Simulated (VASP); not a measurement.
# Cu (P6_3/mmc) in VASP: notebook, part 4 of 4

VASP 6.6.1. The steps go on from the part before.

## Step 6: Relaxation of cell and atoms, PBEsol

This run uses another cell than the first one, of 11.46 Å³/atom.

Input file INCAR:

```
PREC = Accurate
ENCUT = 600
EDIFF = 1E-7
ISMEAR = 0
SIGMA = 0.05
LREAL = False
LASPH = True
NELM = 120
ALGO = Normal
ISIF = 3
LWAVE = False
LCHARG = False
GGA = PS
IBRION = 2
NSW = 50
EDIFFG = -0.05
GGA_COMPAT = False
NELMIN = 4
```

Input file KPOINTS:

```
Automatic mesh
0
Gamma
  9 9 3
```

Input file POSCAR:

```
Cu
1.0
    2.5307640000      0.0000000000      0.0000000000
   -1.2653820000      2.1917060000      0.0000000000
    0.0000000000      0.0000000000      8.2618150000
Cu
4
Direct
    0.0000000000      0.0000000000      0.0000000000
    0.3333333333      0.6666666667      0.2500000000
    0.0000000000      0.0000000000      0.5000000000
    0.6666666667      0.3333333333      0.7500000000
```

Potentials or basis: VASP PAW PBE potentials, release 64 (Cu).

The run is started by

```bash
$ cat potpaw_PBE.64/Cu/POTCAR > POTCAR
$ mpirun -np 1 vasp_std > vasp.out
```

OUTCAR:

```text
PREC = Accurate
   ENCUT = 600
   EDIFF = 1E-7
   ISMEAR = 0
   LREAL = False
   LASPH = True
   NELM = 120
   ISIF = 3
   GGA = PS
   IBRION = 2
   NSW = 50
   EDIFFG = -0.05
   NELMIN = 4

 ion  position               nearest neighbor table
   1  0.000  0.000  0.000-   2 2.53   4 2.53   4 2.53   2 2.53   4 2.53   2 2.53
   2  0.333  0.667  0.250-   1 2.53   3 2.53   1 2.53   3 2.53   1 2.53   3 2.53
   3  0.000  0.000  0.500-   2 2.53   4 2.53   4 2.53   2 2.53   4 2.53   2 2.53
   4  0.667  0.333  0.750-   1 2.53   3 2.53   1 2.53   3 2.53   1 2.53   3 2.53

  LATTYP: Found a hexagonal cell.
 ALAT       =     2.5307640000
 C/A-ratio  =     3.2645537079

  Lattice vectors:

 A1 = (   2.5307640000,   0.0000000000,   0.0000000000)
 A2 = (  -1.2653820000,   2.1917060000,   0.0000000000)
 A3 = (   0.0000000000,   0.0000000000,   8.2618150000)

Analysis of symmetry for initial positions (statically):
=====================================================================
 Subroutine PRICEL returns:
 Original cell was already a primitive cell.

 Routine SETGRP: Setting up the symmetry group for a
 hexagonal supercell.

 Subroutine GETGRP returns: Found 24 space group operations
 (whereof 12 operations were pure point group operations)
 out of a pool of 24 trial point group operations.

The static configuration has the point symmetry D_3d.
 The point group associated with its full space group is D_6h.

Analysis of symmetry for dynamics (positions and initial velocities):
=====================================================================
 Subroutine PRICEL returns:
 Original cell was already a primitive cell.

 Routine SETGRP: Setting up the symmetry group for a
 hexagonal supercell.

 Subroutine GETGRP returns: Found 24 space group operations
 (whereof 12 operations were pure point group operations)
 out of a pool of 24 trial point group operations.

The dynamic configuration has the point symmetry D_3d.
 The point group associated with its full space group is D_6h.

[... 108 lines left out ...]
   ISYM   =      2    0-nonsym 1-usesym 2-fastsym
   POTIM  = 0.5000    time-step for ionic-motion
   TEBEG  =    0.0;   TEEND  =   0.0 temperature during run
   PSTRESS=    0.0 pullay stress
   NELECT =      44.0000    total number of electrons
   NUPDOWN=      -1.0000    fix difference up-down
   EMIN   =  10.00;   EMAX   =-10.00  energy-range for DOS
   EFERMI =   0.00;   METHOD = LEGACY
   ISMEAR =     0;   SIGMA  =   0.05  broadening in eV -4-tet -1-fermi 0-gaus
   EFERMI_NEDOS =   21; number of points for ismear=-14 and -15
   IALGO  =     38    algorithm
   IMIX   =      4    mixing-type and parameters
     AMIX     =   0.40;   BMIX     =  1.00
     AMIX_MAG =   1.60;   BMIX_MAG =  1.00
  volume/ion in A,a.u.               =      11.46        77.31
  Fermi-wavevector in a.u.,A,eV,Ry     =   1.615062  3.052025 35.489789  2.608426
  Thomas-Fermi vector in A             =   2.709870
   LORBIT       =      0    0 simple, 1 ext, 2 COOP (PROOUT), +10 PAW based schemes
   GGA     = PS    functional components
   LHFCALC =     F    Hartree Fock is set to
   AEXX    =    0.0000 exact exchange contribution
   IVDW    =     0    specifies the selected vdW correction
   LEPSILON=     F    determine dielectric tensor
   LRPA    =     F    only Hartree local field effects (RPA)
 conjugate gradient relaxation of ions
 non-spin polarized calculation
 Gauss-broadening in eV      SIGMA  =   0.05
  energy-cutoff  :      600.00
  volume of cell :       45.83
 maximum number of plane-waves:      1551
   NGX = 11   NGY = 11   NGZ = 33

--------------------------------------- Ionic step        1  -------------------------------------------

 number of electron      44.0000004 magnetization

 Free energy of the ion-electron system (eV)
  ---------------------------------------------------
  ext. energy  EPLUGINS =         0.00000000
  ---------------------------------------------------
  free energy    TOTEN  =       -17.22810451 eV

  energy without entropy =      -17.22465803  energy(sigma->0) =      -17.22638127

------------------------ aborting loop because EDIFF is reached ----------------------------------------

  FORCE on cell =-STRESS in cart. coord.  units (eV):
  Direction    XX          YY          ZZ          XY          YZ          ZX
  --------------------------------------------------------------------------------------
  -------------------------------------------------------------------------------------
  Total       -0.4591912     -0.4591913     -0.0220536     -0.0000000      0.0000000     -0.0000000
  in kB      -16.0544246    -16.0544258     -0.7710455     -0.0000000      0.0000000     -0.0000000
  external PRESSURE =     -10.9599653 kB  Pullay stress =       0.0000000 kB
[... 63 lines left out ...]
--------------------------------------- Ionic step        3  -------------------------------------------

 number of electron      44.0000006 magnetization

 Free energy of the ion-electron system (eV)
  ---------------------------------------------------
  ext. energy  EPLUGINS =         0.00000000
  ---------------------------------------------------
  free energy    TOTEN  =       -17.23022743 eV

  energy without entropy =      -17.22690655  energy(sigma->0) =      -17.22856699

 E-fermi :   7.8482     XC(G=0): -13.1390

 val. band max:        7.8239259229   @ k =   0.4444  -0.0000   0.0000
 cond. band min:       7.8874035204   @ k =   0.2222   0.2222   0.0000
 fundamental gap:      0.0634775975
 Fermi energy:         7.8482476709

 k-point     1 :       0.0000    0.0000    0.0000
  band No.  band energies     occupation
      1      -1.7970      2.00000
      2       0.3664      2.00000
      3       0.3729      2.00000
      4       2.5666      2.00000
      5       4.4605      2.00000
      6       4.4741      2.00000
[... 716 lines left out ...]
  FREE ENERGIE OF THE ION-ELECTRON SYSTEM (eV)
  ---------------------------------------------------
  free  energy   TOTEN  =       -17.2302274315 eV

  energy  without entropy=      -17.2269065530  energy(sigma->0) =      -17.22856699

 reached required accuracy - stopping structural energy minimisation
```

CONTCAR:

```text
Cu
   1.00000000000000
     2.5197344851059973   -0.0000000000000000   -0.0000000000000000
    -1.2598672425529986    2.1821541587988191   -0.0000000000000000
     0.0000000000000000    0.0000000000000000    8.2600857193579191
  Cu
     4
Direct
     0.0000000000000000    0.0000000000000000    0.0000000000000000
     0.3333333332999970    0.6666666667000030    0.2500000000000000
     0.0000000000000000    0.0000000000000000    0.5000000000000000
     0.6666666667000030    0.3333333332999970    0.7500000000000000

  0.00000000E+00  0.00000000E+00  0.00000000E+00
  0.00000000E+00  0.00000000E+00  0.00000000E+00
  0.00000000E+00  0.00000000E+00  0.00000000E+00
  0.00000000E+00  0.00000000E+00  0.00000000E+00
```

It took 98 s on 1 thread of Intel Xeon 6975P-C (Granite Rapids), shared host; peak memory 0.18 GiB.

Results:

* Free energy: -17.2302 eV
* Relaxed volume: 11.35 Å³/atom
* Relaxed cell: a = 2.520 Å, b = 2.520 Å, c = 8.260 Å, α = 90.00°, β = 90.00°, γ = 120.00°
* Space group after relaxing (to 0.1 Å): P6_3/mmc (No. 194)
* Energy gained by relaxing: 0.5 meV/atom
* Ionic steps: 3
* Pressure after relaxing: 0.2 GPa
* Band gap on the k mesh: zero (bands 22 and 23 overlap by 5.15 eV)

Stress tensor (GPa, compression positive):
```
-0.02  0.00  0.00
 0.00 -0.02  0.00
 0.00  0.00  0.62
```

Step by step:
| step | energy change (eV) | largest force (eV/Å) | pressure (GPa) | volume (Å³) |
| --- | --- | --- | --- | --- |
| 1 | 0.0000 | 0.0000 | -1.10 | 45.83 |
| 2 | -0.0019 | 0.0000 | 0.63 | 45.31 |
| 3 | -0.0021 | 0.0000 | 0.20 | 45.42 |

Final structure:
```
Cu
1.0
     2.51973    0.00000    0.00000
    -1.25987    2.18215    0.00000
     0.00000    0.00000    8.26009
Cu
4
Direct
  0.00000 0.00000 0.00000
  0.33333 0.66667 0.25000
  0.00000 0.00000 0.50000
  0.66667 0.33333 0.75000
```

Caveat: the PAW data sets were made with another functional, which shifts forces and pressure a little.

## Step 7: Relaxation of cell and atoms, BLYP+D3(BJ)

This run uses another cell than the first one, of 11.46 Å³/atom.

Input file INCAR:

```
SYSTEM = Cu
PREC = Accurate
ENCUT = 600
EDIFF = 1E-7
ISMEAR = 0
SIGMA = 0.05
LREAL = .FALSE.
LASPH = .TRUE.
NELM = 120
ALGO = Normal
ISIF = 3
LWAVE = .FALSE.
LCHARG = .FALSE.
GGA = B5
ALDAX = 1.0
AGGAX = 1.0
AGGAC = 1.0
ALDAC = 0.0
IVDW = 12
VDW_S6 = 1.0
VDW_S8 = 2.6996
VDW_A1 = 0.4298
VDW_A2 = 4.2359
IBRION = 2
NSW = 50
EDIFFG = -0.05
GGA_COMPAT = .FALSE.
NELMIN = 4
```

Input file KPOINTS:

```
regular mesh
0
G
  9 9 3
  0 0 0
```

POSCAR is that of step 6.

The run is started by

```bash
$ cat potpaw_PBE.64/Cu/POTCAR > POTCAR
$ mpirun -np 1 vasp_std > vasp.out
```

Run time: 3.4 min. Hardware: 1 thread of Intel Xeon 6975P-C (Granite Rapids), shared host; peak memory 0.19 GiB.

The run converged. Its results:

| Item | Value |
| --- | --- |
| Free energy | -17.1497 eV |
| Relaxed volume | 11.18 Å³/atom |
| Relaxed cell | a = 2.504 Å, b = 2.504 Å, c = 8.238 Å, α = 90.00°, β = 90.00°, γ = 120.00° |
| Space group after relaxing (to 0.1 Å) | P6_3/mmc (No. 194) |
| Energy gained by relaxing | 3.8 meV/atom |
| Ionic steps | 4 |
| Pressure after relaxing | 0.1 GPa |
| Band gap on the k mesh | zero (bands 22 and 23 overlap by 5.44 eV) |
| Dispersion energy per atom | -1.397 eV |

Stress tensor (GPa, compression positive):
```
0.00 0.00 0.00
0.00 0.00 0.00
0.00 0.00 0.29
```

The path:
| step | energy change (eV) | largest force (eV/Å) | pressure (GPa) | volume (Å³) |
| --- | --- | --- | --- | --- |
| 1 | 0.0000 | 0.0000 | -3.85 | 45.83 |
| 2 | -0.0092 | 0.0000 | 2.72 | 44.02 |
| 3 | -0.0147 | 0.0000 | 0.12 | 44.70 |
| 4 | -0.0152 | 0.0000 | 0.10 | 44.72 |

Final structure:
```yaml
crystal:
  lattice:
    - [2.50373, 0.00000, 0.00000]
    - [-1.25187, 2.16829, 0.00000]
    - [0.00000, 0.00000, 8.23791]
  atoms:
    - { symbol: Cu, position: [0.00000, 0.00000, 0.00000] }
    - { symbol: Cu, position: [0.33333, 0.66667, 0.25000] }
    - { symbol: Cu, position: [0.00000, 0.00000, 0.50000] }
    - { symbol: Cu, position: [0.66667, 0.33333, 0.75000] }
```

Levels at points of the mesh, in eV from the Fermi level:
| k point | band 18 | band 19 | band 20 | band 21 | band 22 | band 23 | band 24 | band 25 | band 26 |
| --- | --- | --- | --- | --- | --- | --- | --- | --- | --- |
| (0.00, 0.00, 0.00) | -2.28 | -2.28 | -2.11 | -2.11 | -1.80 | -1.80 | -1.03 | 3.90 | 12.81 |

Caveat: the dispersion term is far too large for a dense solid, which distorts pressure and volume; the PAW data sets were made with another functional, which shifts forces and pressure a little.

## Step 8: Summary

```tsv
task	level	cell	gap on the mesh (eV)	pressure (GPa)	relaxed volume (Å³/atom)
single point	PBEsol+D3(BJ)	a = 2.478, b = 2.478, c = 8.135 Å, angles 90.0, 90.0, 120.0°, 4 atoms	none	0.7	-
single point	BLYP+D3(BJ)	a = 2.500, b = 2.500, c = 8.233 Å, angles 90.0, 90.0, 120.0°, 4 atoms	none	0.8	-
single point	PBEsol	a = 2.515, b = 2.515, c = 8.262 Å, angles 90.0, 90.0, 120.0°, 4 atoms	none	0.9	-
relaxation of cell and atoms	PBEsol+D3(BJ)	relaxed from a = 2.531, b = 2.531, c = 8.262 Å, angles 90.0, 90.0, 120.0°, 4 atoms	none	-0.1	10.85
relaxation of cell and atoms	PBEsol	relaxed from a = 2.531, b = 2.531, c = 8.262 Å, angles 90.0, 90.0, 120.0°, 4 atoms	none	0.2	11.35
relaxation of cell and atoms	BLYP+D3(BJ)	relaxed from a = 2.531, b = 2.531, c = 8.262 Å, angles 90.0, 90.0, 120.0°, 4 atoms	none	0.1	11.18
```

Alike in all rows: potentials or basis VASP PAW PBE potentials, release 64 (Cu); no spin polarisation; k mesh 9 × 9 × 3; cutoff (eV) 600; smearing gaussian 0.05 eV.

Caveats: the PAW data sets were made with another functional, which shifts forces and pressure a little; the dispersion term is far too large for a dense solid, which distorts pressure and volume (at least some runs).

Total energies depend on the potentials used, so only differences within one code and one set of settings carry meaning.

The gap in the log of VASP goes by the Fermi energy; the results here count the filled bands.